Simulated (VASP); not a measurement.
# Li3ThF7 (P4/ncc) in VASP: electric field gradients with PBE

Aim: the electric field gradients of Li3ThF7 with PBE.

All numbers are computed with VASP 6.6.1; they aren't measurements. Logs are shortened: lines on timing, memory, paths and dates and some standing lists are left out, and cuts for length are marked.

## Step 1: The cell of the first run

The structure is tetragonal, space group P4/ncc (No. 130). Conventional cell: a = 6.206 Å, b = 6.206 Å, c = 12.940 Å, α = 90.00°, β = 90.00°, γ = 90.00°. Li (site symmetry 2) has 5 F at 1.72 to 2.32 Å and 1 Li at 2.04 Å within 2.4 Å. Within 2.3 Å of Li (site symmetry -4) lie 4 F at 1.75 Å. Th (site symmetry 4) has 9 F at 2.36 to 2.40 Å and 4 Li at 2.61 Å within 3.1 Å. Within 3.1 Å of F (site symmetry 4) lie 1 Th at 2.38 Å and 8 F at 2.77 to 2.94 Å and 4 Li at 2.96 Å. F (site symmetry 2) has 3 Li at 1.72 to 1.94 Å within 2.3 Å. Within 2.4 Å of F (site symmetry 1) lie 2 Li at 1.75 to 2.32 Å and 1 Th at 2.36 Å.

## Step 2: Electric field gradients, PBE

File INCAR:

```
SYSTEM = Li3ThF7
ALGO     = Normal         ! electronic algorithm
EDIFF    = 1E-8           ! SCF threshold, eV
ENCUT    = 520            ! plane-wave cutoff, eV
GGA      = PE             ! functional
ISIF     = 2              ! what is computed and relaxed
ISMEAR   = -1             ! smearing method
LASPH    = .True.         ! aspherical terms in the spheres
LCHARG   = .False.        ! write CHGCAR
LEFG     = .True.       
LREAL    = Auto         
LUSENCCL = .False.      
LWAVE    = .False.        ! write WAVECAR
NBANDS   = 168            ! bands
NELM     = 100            ! most SCF steps
PREC     = Accurate       ! precision mode
SIGMA    = 0.02           ! smearing width, eV
```

File KPOINTS:

```
k-points
0
Gamma
  4 4 2
  0 0 0
```

File POSCAR:

```
Li3ThF7
1.0
    6.2060000000      0.0000000000      0.0000000000
    0.0000000000      6.2060000000      0.0000000000
    0.0000000000      0.0000000000     12.9400000000
Li Th F
12 4 28
Direct
    0.8840000000      0.1160000000      0.7500000000
    0.3840000000      0.3840000000      0.7500000000
    0.1160000000      0.8840000000      0.7500000000
    0.6160000000      0.6160000000      0.7500000000
    0.6160000000      0.3840000000      0.2500000000
    0.1160000000      0.1160000000      0.2500000000
    0.3840000000      0.6160000000      0.2500000000
    0.8840000000      0.8840000000      0.2500000000
    0.5000000000      0.5000000000      0.0000000000
    0.0000000000      0.0000000000      0.0000000000
    0.0000000000      0.0000000000      0.5000000000
    0.5000000000      0.5000000000      0.5000000000
    0.5000000000      0.0000000000      0.1890000000
    0.0000000000      0.5000000000      0.3110000000
    0.0000000000      0.5000000000      0.8110000000
    0.5000000000      0.0000000000      0.6890000000
    0.5000000000      0.0000000000      0.3732000000
    0.0000000000      0.5000000000      0.1268000000
    0.0000000000      0.5000000000      0.6268000000
    0.5000000000      0.0000000000      0.8732000000
    0.3123000000      0.6877000000      0.7500000000
    0.8123000000      0.8123000000      0.7500000000
    0.6877000000      0.3123000000      0.7500000000
    0.1877000000      0.1877000000      0.7500000000
    0.1877000000      0.8123000000      0.2500000000
    0.6877000000      0.6877000000      0.2500000000
    0.8123000000      0.1877000000      0.2500000000
    0.3123000000      0.3123000000      0.2500000000
    0.4110000000      0.7134000000      0.0775000000
    0.7866000000      0.9110000000      0.0775000000
    0.5890000000      0.2866000000      0.0775000000
    0.2134000000      0.0890000000      0.0775000000
    0.9110000000      0.7866000000      0.4225000000
    0.2866000000      0.5890000000      0.4225000000
    0.0890000000      0.2134000000      0.4225000000
    0.7134000000      0.4110000000      0.4225000000
    0.0890000000      0.7866000000      0.9225000000
    0.7134000000      0.5890000000      0.9225000000
    0.9110000000      0.2134000000      0.9225000000
    0.2866000000      0.4110000000      0.9225000000
    0.5890000000      0.7134000000      0.5775000000
    0.2134000000      0.9110000000      0.5775000000
    0.4110000000      0.2866000000      0.5775000000
    0.7866000000      0.0890000000      0.5775000000
```

Potentials or basis: VASP PAW PBE potentials, release 64 (Li_sv, Th, F).

Run with:

```console
$ cat potpaw_PBE.64/Li_sv/POTCAR potpaw_PBE.64/Th/POTCAR potpaw_PBE.64/F/POTCAR > POTCAR
$ mpirun -np 1 vasp_std > vasp.out
```

OUTCAR:

```text
SYSTEM = Li3ThF7
   EDIFF = 1E-8
   ENCUT = 520
   GGA = PE
   ISIF = 2
   ISMEAR = -1
   LASPH = .True.
   LREAL = Auto
   NELM = 100
   PREC = Accurate

 ion  position               nearest neighbor table
   1  0.884  0.116  0.750-  23 1.72  22 1.94  24 1.94   3 2.04  16 2.61  15 2.61
   2  0.384  0.384  0.750-  24 1.72  23 1.94  21 1.94   4 2.04  16 2.61  15 2.61
   3  0.116  0.884  0.750-  21 1.72  22 1.94  24 1.94   1 2.04  16 2.61  15 2.61
   4  0.616  0.616  0.750-  22 1.72  21 1.94  23 1.94   2 2.04  16 2.61  15 2.61
   5  0.616  0.384  0.250-  27 1.72  26 1.94  28 1.94   7 2.04  14 2.61  13 2.61
   6  0.116  0.116  0.250-  28 1.72  27 1.94  25 1.94   8 2.04  14 2.61  13 2.61
   7  0.384  0.616  0.250-  25 1.72  26 1.94  28 1.94   5 2.04  14 2.61  13 2.61
   8  0.884  0.884  0.250-  26 1.72  25 1.94  27 1.94   6 2.04  14 2.61  13 2.61
   9  0.500  0.500  0.000-  29 1.75  31 1.75  38 1.75  40 1.75
  10  0.000  0.000  0.000-  30 1.75  32 1.75  37 1.75  39 1.75
  11  0.000  0.000  0.500-  33 1.75  35 1.75  42 1.75  44 1.75
  12  0.500  0.500  0.500-  34 1.75  36 1.75  41 1.75  43 1.75
  13  0.500  0.000  0.189-  29 2.36  30 2.36  31 2.36  32 2.36  17 2.38  25 2.40  26 2.40  27 2.40
                            28 2.40   6 2.61   7 2.61   8 2.61   5 2.61
  14  0.000  0.500  0.311-  33 2.36  34 2.36  35 2.36  36 2.36  18 2.38  25 2.40  26 2.40  27 2.40
                            28 2.40   6 2.61   7 2.61   8 2.61   5 2.61
  15  0.000  0.500  0.811-  37 2.36  38 2.36  39 2.36  40 2.36  19 2.38  21 2.40  22 2.40  23 2.40
[... 17 lines left out ...]
  31  0.589  0.287  0.078-   9 1.75  13 2.36
  32  0.213  0.089  0.078-  10 1.75  13 2.36
  33  0.911  0.787  0.422-  11 1.75  14 2.36
  34  0.287  0.589  0.422-  12 1.75  14 2.36
[... 8 lines left out ...]
  43  0.411  0.287  0.578-  12 1.75  16 2.36
  44  0.787  0.089  0.578-  11 1.75  16 2.36

  LATTYP: Found a simple tetragonal cell.
 ALAT       =     6.2060000000
 C/A-ratio  =     2.0850789558

  Lattice vectors:

 A1 = (   6.2060000000,   0.0000000000,   0.0000000000)
 A2 = (   0.0000000000,   6.2060000000,   0.0000000000)
 A3 = (   0.0000000000,   0.0000000000,  12.9400000000)

Analysis of symmetry for initial positions (statically):
=====================================================================
 Subroutine PRICEL returns:
 Original cell was already a primitive cell.

 Routine SETGRP: Setting up the symmetry group for a
 simple tetragonal supercell.

 Subroutine GETGRP returns: Found 16 space group operations
 (whereof  4 operations were pure point group operations)
 out of a pool of 16 trial point group operations.

The static configuration has the point symmetry S_4 .
 The point group associated with its full space group is D_4h.

Analysis of symmetry for dynamics (positions and initial velocities):
=====================================================================
 Subroutine PRICEL returns:
 Original cell was already a primitive cell.

 Routine SETGRP: Setting up the symmetry group for a
 simple tetragonal supercell.

 Subroutine GETGRP returns: Found 16 space group operations
 (whereof  4 operations were pure point group operations)
 out of a pool of 16 trial point group operations.

The dynamic configuration has the point symmetry S_4 .
 The point group associated with its full space group is D_4h.

 Subroutine INISYM returns: Found 16 space group operations
 (whereof  4 operations are pure point group operations),
 and found     1 'primitive' translations

----------------------------------------------------------------------------------------

                                     Primitive cell

  volume of cell :     498.3768

  direct lattice vectors                    reciprocal lattice vectors
     6.206000000  0.000000000  0.000000000     0.161134386  0.000000000  0.000000000
     0.000000000  6.206000000  0.000000000     0.000000000  0.161134386  0.000000000
     0.000000000  0.000000000 12.940000000     0.000000000  0.000000000  0.077279753

[... 162 lines left out ...]
   POTIM  = 0.5000    time-step for ionic-motion
   TEBEG  =    0.0;   TEEND  =   0.0 temperature during run
   PSTRESS=    0.0 pullay stress
   NELECT =     280.0000    total number of electrons
   NUPDOWN=      -1.0000    fix difference up-down
   EMIN   =  10.00;   EMAX   =-10.00  energy-range for DOS
   EFERMI =   0.00;   METHOD = LEGACY
   ISMEAR =    -1;   SIGMA  =   0.02  broadening in eV -4-tet -1-fermi 0-gaus
   EFERMI_NEDOS =   21; number of points for ismear=-14 and -15
   IALGO  =     38    algorithm
   IMIX   =      4    mixing-type and parameters
     AMIX     =   0.40;   BMIX     =  1.00
     AMIX_MAG =   1.60;   BMIX_MAG =  1.00
  volume/ion in A,a.u.               =      11.33        76.44
  Fermi-wavevector in a.u.,A,eV,Ry     =   1.350853  2.552743 24.827980  1.824805
  Thomas-Fermi vector in A             =   2.478324
   LORBIT       =      0    0 simple, 1 ext, 2 COOP (PROOUT), +10 PAW based schemes
   GGA     = PE    functional components
   LHFCALC =     F    Hartree Fock is set to
   AEXX    =    0.0000 exact exchange contribution
   IVDW    =     0    specifies the selected vdW correction
   LEPSILON=     F    determine dielectric tensor
   LRPA    =     F    only Hartree local field effects (RPA)
 non-spin polarized calculation
  energy-cutoff  :      520.00
  volume of cell :      498.38
 maximum number of plane-waves:     13469
 NGX is ok and might be reduce to    48
   NGX = 23   NGY = 23   NGZ = 49

 number of electron     279.9999792 magnetization

 Free energy of the ion-electron system (eV)
  ---------------------------------------------------
  ext. energy  EPLUGINS =         0.00000000
  ---------------------------------------------------
  free energy    TOTEN  =      -229.13446281 eV

  energy without entropy =     -229.13446281  energy(sigma->0) =     -229.13446281

 E-fermi :   0.7912     XC(G=0):  -9.6864

 val. band max:        0.2705087766   @ k =   0.5000   0.0000   0.0000
 cond. band min:       3.7420905801   @ k =   0.0000   0.0000   0.0000
 fundamental gap:      3.4715818035
 Fermi energy:         0.7912268897

 k-point     1 :       0.0000    0.0000    0.0000
  band No.  band energies     occupation
      1     -45.6629      2.00000
      2     -45.6629      2.00000
      3     -45.6486      2.00000
      4     -45.6485      2.00000
      5     -45.5110      2.00000
      6     -45.5110      2.00000
[... 1849 lines left out ...]
    151       5.1508      0.00000
    152       5.1508      0.00000
 [bands above 152 left out]

------------------------ aborting loop because EDIFF is reached ----------------------------------------

  FORCE on cell =-STRESS in cart. coord.  units (eV):
  Direction    XX          YY          ZZ          XY          YZ          ZX
  --------------------------------------------------------------------------------------
  -------------------------------------------------------------------------------------
  Total       66.9108609     66.9108609    -53.8640809      0.0000000      0.0000000      0.0000000
  in kB      215.1044433    215.1044433   -173.1617705      0.0000000      0.0000000      0.0000000
  external PRESSURE =      85.6823721 kB  Pullay stress =       0.0000000 kB

 VOLUME and BASIS-vectors are now :
 -----------------------------------------------------------------------------
  energy-cutoff  :      520.00
  volume of cell :      498.38
      direct lattice vectors                 reciprocal lattice vectors
     6.206000000  0.000000000  0.000000000     0.161134386  0.000000000  0.000000000
     0.000000000  6.206000000  0.000000000     0.000000000  0.161134386  0.000000000
     0.000000000  0.000000000 12.940000000     0.000000000  0.000000000  0.077279753

 POSITION                                       TOTAL-FORCE (eV/Angst)
 -----------------------------------------------------------------------------------
      5.48610      0.71990      9.70500         0.539721     -0.539721      0.000000
      2.38310      2.38310      9.70500         0.539721      0.539721      0.000000
      0.71990      5.48610      9.70500        -0.539721      0.539721      0.000000
      3.82290      3.82290      9.70500        -0.539721     -0.539721      0.000000
      3.82290      2.38310      3.23500        -0.539721      0.539721     -0.000000
      0.71990      0.71990      3.23500        -0.539721     -0.539721      0.000000
[... 36 lines left out ...]
      2.55067      1.77864      7.47285         0.178395     -0.707179      2.553237
      4.88164      0.55233      7.47285        -0.707179     -0.178395      2.553237
 -----------------------------------------------------------------------------------
    total drift:                                0.000000      0.000000     -0.000000

  FREE ENERGIE OF THE ION-ELECTRON SYSTEM (eV)
  ---------------------------------------------------
  free  energy   TOTEN  =      -229.1344628086 eV

  energy  without entropy=     -229.1344628086  energy(sigma->0) =     -229.13446281

 Electric field gradients (V/A^2)
---------------------------------------------------------------------
 ion       V_xx      V_yy      V_zz      V_xy      V_xz      V_yz
---------------------------------------------------------------------
   1       2.196     2.196    -4.392     0.169     1.056     1.056
   2       2.196     2.196    -4.392    -0.169    -1.056     1.056
   3       2.196     2.196    -4.392     0.169    -1.056    -1.056
   4       2.196     2.196    -4.392    -0.169     1.056    -1.056
   5       2.196     2.196    -4.392     0.169     1.056     1.056
   6       2.196     2.196    -4.392    -0.169    -1.056     1.056
[... 36 lines left out ...]
  43     -54.836     5.565    49.271    -6.472    11.075   -19.785
  44       5.565   -54.836    49.271     6.472   -19.785   -11.075
---------------------------------------------------------------------

 Electric field gradients after diagonalization (V/A^2)
 (convention: |V_zz| > |V_xx| > |V_yy|)
----------------------------------------------------------------------
 ion       V_xx      V_yy      V_zz     asymmetry (V_yy - V_xx)/ V_zz
----------------------------------------------------------------------
   1       2.680     2.027    -4.707       0.139
   2       2.680     2.027    -4.707       0.139
   3       2.680     2.027    -4.707       0.139
   4       2.680     2.027    -4.707       0.139
   5       2.680     2.027    -4.707       0.139
   6       2.680     2.027    -4.707       0.139
[... 36 lines left out ...]
  43     -56.330    -1.984    58.314       0.932
  44     -56.330    -1.984    58.314       0.932
----------------------------------------------------------------------

           NMR quadrupolar parameters

 Cq : quadrupolar parameter    Cq=e*Q*V_zz/h
 eta: asymmetry parameters     (V_yy - V_xx)/ V_zz
 Q  : nuclear electric quadrupole moment in mb (millibarn)
----------------------------------------------------------------------
 ion       Cq(MHz)       eta       Q (mb)
----------------------------------------------------------------------
   1      -0.011       0.139       1.000
   2      -0.011       0.139       1.000
   3      -0.011       0.139       1.000
   4      -0.011       0.139       1.000
   5      -0.011       0.139       1.000
   6      -0.011       0.139       1.000
[... 36 lines left out ...]
  43       0.141       0.932       1.000
  44       0.141       0.932       1.000
----------------------------------------------------------------------
```

Wall time 7.1 min (1 × NVIDIA H100 80GB with 1 thread of AMD EPYC 7R13 (Zen 3), shared host); peak memory 1.8 GiB.

What came out:

| Item | Value |
| --- | --- |
| Free energy | -229.1345 eV |
| Largest force | 6.790 eV/Å |
| Band gap on the k mesh | 3.47 eV (least direct gap 3.56 eV) |
| Largest electric field gradient by atom | Li -4.7, +0.6 (each value once); Th -416.2; F +33.7, -84.1, +58.3 (each value once) V/Å² |

Forces in eV/Å, atoms in the order of the input:
```
Li   0.540 -0.540  0.000
Li   0.540  0.540  0.000
Li  -0.540  0.540  0.000
Li  -0.540 -0.540  0.000
Li  -0.540  0.540  0.000
Li  -0.540 -0.540  0.000
Li   0.540 -0.540  0.000
Li   0.540  0.540  0.000
Li   0.000  0.000  0.000
Li   0.000  0.000  0.000
Li   0.000  0.000  0.000
Li   0.000  0.000  0.000
Th   0.000  0.000 -6.790
Th   0.000  0.000  6.790
Th   0.000  0.000  6.790
Th   0.000  0.000 -6.790
F    0.000  0.000 -2.854
F    0.000  0.000  2.854
F    0.000  0.000  2.854
F    0.000  0.000 -2.854
F    1.196 -1.196  0.000
F    1.196  1.196  0.000
F   -1.196  1.196  0.000
F   -1.196 -1.196  0.000
F   -1.196  1.196  0.000
F   -1.196 -1.196  0.000
F    1.196 -1.196  0.000
F    1.196  1.196  0.000
F    0.178  0.707  2.553
F   -0.707  0.178  2.553
F   -0.178 -0.707  2.553
F    0.707 -0.178  2.553
F    0.178 -0.707 -2.553
F   -0.707 -0.178 -2.553
F   -0.178  0.707 -2.553
F    0.707  0.178 -2.553
F   -0.178 -0.707 -2.553
F    0.707 -0.178 -2.553
F    0.178  0.707 -2.553
F   -0.707  0.178 -2.553
F   -0.178  0.707  2.553
F    0.707  0.178  2.553
F    0.178 -0.707  2.553
F   -0.707 -0.178  2.553
```

Electric field gradients, principal values (V/Å²):
```csv
atom,least,middle,greatest (by size)
1 Li,2.027,2.680,-4.707
2 Li,2.027,2.680,-4.707
3 Li,2.027,2.680,-4.707
4 Li,2.027,2.680,-4.707
5 Li,2.027,2.680,-4.707
6 Li,2.027,2.680,-4.707
7 Li,2.027,2.680,-4.707
8 Li,2.027,2.680,-4.707
9 Li,-0.296,-0.296,0.592
10 Li,-0.296,-0.296,0.592
11 Li,-0.296,-0.296,0.592
12 Li,-0.296,-0.296,0.592
13 Th,208.109,208.109,-416.218
14 Th,208.109,208.109,-416.218
15 Th,208.109,208.109,-416.218
16 Th,208.109,208.109,-416.218
17 F,-16.845,-16.845,33.691
18 F,-16.845,-16.845,33.691
19 F,-16.845,-16.845,33.691
20 F,-16.845,-16.845,33.691
21 F,37.106,46.983,-84.089
22 F,37.106,46.983,-84.089
23 F,37.106,46.983,-84.089
24 F,37.106,46.983,-84.089
25 F,37.106,46.983,-84.089
26 F,37.106,46.983,-84.089
27 F,37.106,46.983,-84.089
28 F,37.106,46.983,-84.089
29 F,-1.984,-56.330,58.314
30 F,-1.984,-56.330,58.314
31 F,-1.984,-56.330,58.314
32 F,-1.984,-56.330,58.314
33 F,-1.984,-56.330,58.314
34 F,-1.984,-56.330,58.314
35 F,-1.984,-56.330,58.314
36 F,-1.984,-56.330,58.314
37 F,-1.984,-56.330,58.314
38 F,-1.984,-56.330,58.314
39 F,-1.984,-56.330,58.314
40 F,-1.984,-56.330,58.314
41 F,-1.984,-56.330,58.314
42 F,-1.984,-56.330,58.314
43 F,-1.984,-56.330,58.314
44 F,-1.984,-56.330,58.314
```

Caveat: the cutoff is under 1.25 times the usual one of these potentials, so pressure, stress and relaxed cells hold a basis-set (Pulay) error; without QUAD_EFG the Cq values of the log hold for a quadrupole moment of 1 mb, not for the nuclei; spin-orbit coupling is left out, which moves the levels of the heavy elements; forces of over 1 eV/Å act on the atoms, so gaps and moduli don't describe the material at rest. A hybrid or GW would open this gap; PBE tends to underestimate it.
